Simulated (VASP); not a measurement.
# Li (Fm-3m) in VASP: further runs

Runs on Li. Level: PBEsol. Tasks: elastic constants.

Everything below comes from runs of VASP 6.6.1. Logs are shortened: lines on timing, memory, paths and dates and some standing lists are left out, and cuts for length are marked.

**1. The cell of the first run**

Symmetry: Fm-3m, No. 225, cubic system. Conventional cell: a = 3.673 Å, b = 3.673 Å, c = 3.673 Å, α = 90.00°, β = 90.00°, γ = 90.00°. Within 3.4 Å of Li (site symmetry m-3m) lie 12 Li at 2.60 Å.

This isn't the form of Li at room conditions, which is bcc.

**2. Elastic constants, PBEsol**

Input file INCAR:

```
SYSTEM = Li
PREC = Accurate
ENCUT = 600
EDIFF = 1E-8
ISMEAR = -1
SIGMA = 0.05
LREAL = .FALSE.
LASPH = .TRUE.
NELM = 60
ALGO = Normal
ISIF = 3
LWAVE = .FALSE.
LCHARG = .TRUE.
GGA = PS
IBRION = 6
NFREE = 2
POTIM = 0.015
NSW = 1
```

Input file KPOINTS:

```
regular mesh
0
G
  22 22 22
  0 0 0
```

Input file POSCAR:

```
Li
1.0
    0.0000000000      1.8365921629      1.8365921629
    1.8365921629      0.0000000000      1.8365921629
    1.8365921629      1.8365921629      0.0000000000
Li
1
Direct
    0.0000000000      0.0000000000      0.0000000000
```

Potentials or basis: VASP PAW PBE potentials, release 64 (Li_sv).

The run is started by

```bash
cat potpaw_PBE.64/Li_sv/POTCAR > POTCAR
mpirun -np 1 vasp_std > vasp.out
```

OUTCAR:

```text
SYSTEM = Li
   PREC = Accurate
   ENCUT = 600
   EDIFF = 1E-8
   ISMEAR = -1
   LREAL = .FALSE.
   LASPH = .TRUE.
   NELM = 60
   ISIF = 3
   GGA = PS
   IBRION = 6
   NFREE = 2
   POTIM = 0.015
   NSW = 1

 ion  position               nearest neighbor table
   1  0.000  0.000  0.000-

  LATTYP: Found a face centered cubic cell.
 ALAT       =     3.6731843258

  Lattice vectors:

 A1 = (   0.0000000000,   1.8365921629,   1.8365921629)
 A2 = (   1.8365921629,   0.0000000000,   1.8365921629)
 A3 = (   1.8365921629,   1.8365921629,   0.0000000000)

Analysis of symmetry for initial positions (statically):
=====================================================================
 Subroutine PRICEL returns:
 Original cell was already a primitive cell.

 Routine SETGRP: Setting up the symmetry group for a
 face centered cubic supercell.

 Subroutine GETGRP returns: Found 48 space group operations
 (whereof 48 operations were pure point group operations)
 out of a pool of 48 trial point group operations.

The static configuration has the point symmetry O_h .

Analysis of symmetry for dynamics (positions and initial velocities):
=====================================================================
 Subroutine PRICEL returns:
 Original cell was already a primitive cell.

 Routine SETGRP: Setting up the symmetry group for a
 face centered cubic supercell.

 Subroutine GETGRP returns: Found 48 space group operations
 (whereof 48 operations were pure point group operations)
 out of a pool of 48 trial point group operations.

The dynamic configuration has the point symmetry O_h .

 Subroutine INISYM returns: Found 48 space group operations
 (whereof 48 operations are pure point group operations),
 and found     1 'primitive' translations

----------------------------------------------------------------------------------------

                                     Primitive cell

  volume of cell :      12.3899

  direct lattice vectors                    reciprocal lattice vectors
     0.000000000  1.836592163  1.836592163    -0.272243348  0.272243348  0.272243348
     1.836592163  0.000000000  1.836592163     0.272243348 -0.272243348  0.272243348
     1.836592163  1.836592163  0.000000000     0.272243348  0.272243348 -0.272243348

  length of vectors
     2.597333545  2.597333545  2.597333545     0.471539311  0.471539311  0.471539311

  position of ions in fractional coordinates (direct lattice)
     0.000000000  0.000000000  0.000000000

  ion indices of the primitive-cell ions
   primitive index   ion index
                 1           1

----------------------------------------------------------------------------------------

 KPOINTS: regular mesh

Automatic generation of k-mesh.
 Grid dimensions read from file:
 generate k-points for:   22   22   22

 Generating k-lattice:

  Cartesian coordinates                     Fractional coordinates (reciprocal lattice)
    -0.012374698  0.012374698  0.012374698     0.045454545  0.000000000  0.000000000
     0.012374698 -0.012374698  0.012374698     0.000000000  0.045454545  0.000000000
     0.012374698  0.012374698 -0.012374698     0.000000000  0.000000000  0.045454545

  Length of vectors
     0.021433605  0.021433605  0.021433605

  Shift w.r.t. Gamma in fractional coordinates (k-lattice)
     0.000000000  0.000000000  0.000000000

 Subroutine IBZKPT returns following result:
 ===========================================

 Found    328 irreducible k-points:

 Following reciprocal coordinates:
            Coordinates               Weight
  0.000000  0.000000  0.000000      1.000000
  0.045455  0.000000  0.000000      8.000000
  0.090909  0.000000  0.000000      8.000000
  0.136364  0.000000  0.000000      8.000000
  0.181818  0.000000  0.000000      8.000000
  0.227273  0.000000  0.000000      8.000000
[... 16 lines left out ...]
  0.500000  0.045455  0.000000     24.000000
 -0.454545  0.045455  0.000000     24.000000
 [... further k-points ...]
   k-points           NKPTS =    328   k-points in BZ     NKDIM =    328   number of bands    NBANDS=      5
   number of dos      NEDOS =    301   number of ions     NIONS =      1
   total plane-waves  NPLWV =  13824
   dimension x,y,z NGX =    24 NGY =   24 NGZ =   24
[... 19 lines left out ...]
   NFREE  =      2    steps in history (QN), initial steepest desc. (CG)
   ISIF   =      3    stress and relaxation
   ISYM   =      2    0-nonsym 1-usesym 2-fastsym
   POTIM  = 0.0150    time-step for ionic-motion
   TEBEG  =    0.0;   TEEND  =   0.0 temperature during run
   PSTRESS=    0.0 pullay stress
   NELECT =       3.0000    total number of electrons
   NUPDOWN=      -1.0000    fix difference up-down
   EMIN   =  10.00;   EMAX   =-10.00  energy-range for DOS
   EFERMI =   0.00;   METHOD = LEGACY
   ISMEAR =    -1;   SIGMA  =   0.05  broadening in eV -4-tet -1-fermi 0-gaus
   EFERMI_NEDOS =   21; number of points for ismear=-14 and -15
   IALGO  =     38    algorithm
   IMIX   =      4    mixing-type and parameters
     AMIX     =   0.40;   BMIX     =  1.00
     AMIX_MAG =   1.60;   BMIX_MAG =  1.00
  volume/ion in A,a.u.               =      12.39        83.61
  Fermi-wavevector in a.u.,A,eV,Ry     =   1.020374  1.928226 14.165871  1.041162
  Thomas-Fermi vector in A             =   2.153939
   LORBIT       =      0    0 simple, 1 ext, 2 COOP (PROOUT), +10 PAW based schemes
   GGA     = PS    functional components
   LHFCALC =     F    Hartree Fock is set to
   AEXX    =    0.0000 exact exchange contribution
   IVDW    =     0    specifies the selected vdW correction
   LEPSILON=     F    determine dielectric tensor
   LRPA    =     F    only Hartree local field effects (RPA)
 finite differences with symmetry
 non-spin polarized calculation
  energy-cutoff  :      600.00
  volume of cell :       12.39
 maximum number of plane-waves:       428
 NGX is ok and might be reduce to    24
   NGX = 11   NGY = 11   NGZ = 11

--------------------------------------- Ionic step        1  -------------------------------------------

 number of electron       3.0000001 magnetization

 Free energy of the ion-electron system (eV)
  ---------------------------------------------------
  ext. energy  EPLUGINS =         0.00000000
  ---------------------------------------------------
  free energy    TOTEN  =        -1.71223342 eV

  energy without entropy =       -1.70894078  energy(sigma->0) =       -1.71058710

------------------------ aborting loop because EDIFF is reached ----------------------------------------

  FORCE on cell =-STRESS in cart. coord.  units (eV):
  Direction    XX          YY          ZZ          XY          YZ          ZX
  --------------------------------------------------------------------------------------
  -------------------------------------------------------------------------------------
  Total        1.1433511      1.1433511      1.1433511      0.0000000      0.0000000     -0.0000000
  in kB      147.8502385    147.8502385    147.8502385      0.0000000      0.0000000     -0.0000000
  external PRESSURE =     147.8502385 kB  Pullay stress =       0.0000000 kB
[... 86 lines left out ...]
  FREE ENERGIE OF THE ION-ELECTRON SYSTEM (eV)
  ---------------------------------------------------
  free  energy   TOTEN  =        -1.6945588125 eV

  energy  without entropy=       -1.6912969855  energy(sigma->0) =       -1.69292790

[... ionic steps 4 to 12 ...]

--------------------------------------- Ionic step       13  -------------------------------------------

 number of electron       3.0000000 magnetization

------------------------ aborting loop because EDIFF is reached ----------------------------------------
[... 65 lines left out ...]
--------------------------------------- Ionic step       15  -------------------------------------------

 number of electron       3.0000000 magnetization

 Free energy of the ion-electron system (eV)
  ---------------------------------------------------
  ext. energy  EPLUGINS =         0.00000000
  ---------------------------------------------------
  free energy    TOTEN  =        -1.71223287 eV

  energy without entropy =       -1.70894022  energy(sigma->0) =       -1.71058654

 E-fermi :   2.3230     XC(G=0):  -8.3397

 val. band max:        2.2870237883   @ k =   0.4545   0.3182   0.0455
 cond. band min:       2.3276223905   @ k =   0.5000   0.2727   0.0909
 fundamental gap:      0.0405986022
 Fermi energy:         2.3230167917

 k-point     1 :       0.0000    0.0000    0.0000
  band No.  band energies     occupation
      1     -42.9146      2.00000
      2      -1.7203      2.00000
      3      22.4451      0.00000
      4      22.4451      0.00000
      5      22.4452      0.00000
[... 177 lines left out ...]
 k-point    24 :      -0.4545    0.0455    0.0000
  band No.  band energies     occupation
      1     -42.7974      2.00000
      2       1.9965      1.99709
      3       7.4558      0.00000
      4      19.5403      0.00000
      5      19.8926      0.00000

 [... further k-points ...]

------------------------ aborting loop because EDIFF is reached ----------------------------------------

  FORCE on cell =-STRESS in cart. coord.  units (eV):
  Direction    XX          YY          ZZ          XY          YZ          ZX
  --------------------------------------------------------------------------------------
  -------------------------------------------------------------------------------------
  Total        1.1433833      1.1433833      1.1433833     -0.0000000      0.0000000     -0.0000000
  in kB      147.8544001    147.8544001    147.8544001     -0.0000000      0.0000000     -0.0000000
  external PRESSURE =     147.8544001 kB  Pullay stress =       0.0000000 kB
[... 16 lines left out ...]
  FREE ENERGIE OF THE ION-ELECTRON SYSTEM (eV)
  ---------------------------------------------------
  free  energy   TOTEN  =        -1.7122328655 eV

  energy  without entropy=       -1.7089402188  energy(sigma->0) =       -1.71058654

 INTERNAL STRAIN TENSORS FROM STRAINED CELLS
 ============================================

 INTERNAL STRAIN TENSOR FOR ION    1 for displacements in x,y,z  (eV/Angst):
          X           Y           Z          XY          YZ          ZX
  --------------------------------------------------------------------------------
  x     0.00000     0.00000    -0.00000     0.00000     0.00000     0.00000
  y     0.00000    -0.00000     0.00000     0.00000     0.00000     0.00000
  z     0.00000    -0.00000     0.00000     0.00000     0.00000     0.00000

 INTERNAL STRAIN TENSORS FROM DISPLACED ATOMS
 ============================================

 INTERNAL STRAIN TENSOR FOR ION    1 for displacements in x,y,z  (eV/Angst):
          X           Y           Z          XY          YZ          ZX
  --------------------------------------------------------------------------------
  x     0.00000     0.00000     0.00000     0.00000     0.00000     0.00000
  y     0.00000     0.00000     0.00000     0.00000     0.00000     0.00000
  z     0.00000     0.00000     0.00000     0.00000     0.00000     0.00000

 Eigenvectors and eigenvalues of the dynamical matrix
 ----------------------------------------------------

   1 f/i=    0.000000 THz     0.000000 2PiTHz    0.000000 cm-1     0.000000 meV
             X         Y         Z           dx          dy          dz
      0.000000  0.000000  0.000000    -0.905867   -0.423562    0.000000

   2 f/i=    0.000000 THz     0.000000 2PiTHz    0.000000 cm-1     0.000000 meV
             X         Y         Z           dx          dy          dz
      0.000000  0.000000  0.000000     0.000000    0.000000    1.000000

   3 f/i=    0.000000 THz     0.000000 2PiTHz    0.000000 cm-1     0.000000 meV
             X         Y         Z           dx          dy          dz
      0.000000  0.000000  0.000000     0.423562   -0.905867    0.000000

--------------------------------------------------------------------------------------------------------

 ELASTIC MODULI CONTR FROM IONIC RELAXATION (kBar)
 Direction    XX          YY          ZZ          XY          YZ          ZX
 --------------------------------------------------------------------------------
 XX           0.0000      0.0000      0.0000      0.0000      0.0000      0.0000
 YY           0.0000      0.0000      0.0000      0.0000      0.0000      0.0000
 ZZ           0.0000      0.0000      0.0000      0.0000      0.0000      0.0000
 XY           0.0000      0.0000      0.0000      0.0000      0.0000      0.0000
 YZ           0.0000      0.0000      0.0000      0.0000      0.0000      0.0000
 ZX           0.0000      0.0000      0.0000      0.0000      0.0000      0.0000
 --------------------------------------------------------------------------------

 TOTAL ELASTIC MODULI (kBar)
 Direction    XX          YY          ZZ          XY          YZ          ZX
 --------------------------------------------------------------------------------
 XX         457.6662    360.9711    360.9711     -0.0000     -0.0000     -0.0000
 YY         360.9711    457.6662    360.9711      0.0000     -0.0000      0.0000
 ZZ         360.9711    360.9711    457.6662      0.0000      0.0000     -0.0000
 XY          -0.0000      0.0000      0.0000    133.2198      0.0000      0.0000
 YZ          -0.0000     -0.0000      0.0000      0.0000    133.2198      0.0000
 ZX          -0.0000      0.0000     -0.0000      0.0000      0.0000    133.2198
 --------------------------------------------------------------------------------
```

Run time: 13 min. Hardware: 1 thread of Intel Xeon 8259CL, shared host; peak memory 0.45 GiB.

Results:

```yaml
Elastic_constants_C11_C12_C44: 61, 51, 13 GPa
Voigt_bulk_modulus: 54 GPa
```

Elastic tensor in Voigt notation (GPa, in the Cartesian axes of the cell as first typed):
```
61 51 51  0  0  0
51 61 51  0  0  0
51 51 61  0  0  0
 0  0  0 13  0  0
 0  0  0  0 13  0
 0  0  0  0  0 13
```

Clamped-ion elastic tensor (GPa):
```
61 51 51  0  0  0
51 61 51  0  0  0
51 51 61  0  0  0
 0  0  0 13  0  0
 0  0  0  0 13  0
 0  0  0  0  0 13
```

On the elastic constants: the cell is under a pressure of 14.8 GPa, the mean of the first three numbers on OUTCAR's first "in kB" line. VASP's IBRION = 6 tables leave the pressure out of the nine constants of the upper-left block (C11, C12, …, C33). This is a convention, and it matters only for a stressed cell: the moduli and the test of stability need the slopes of stress against strain, which include it. So 14.8 GPa was added to those nine, and the others, such as C44, are unchanged. That makes C11 61 GPa in place of 46, and the Voigt bulk modulus 54 GPa in place of 39. The table in the OUTCAR excerpt is as VASP printed it.

Caveat: the cell is under stress, which shifts elastic constants; the cutoff is under 1.25 times the usual one of these potentials, so pressure, stress and relaxed cells hold a basis-set (Pulay) error; the PAW data sets were made with another functional, which shifts forces and pressure a little.

[end of part 1 of 2]
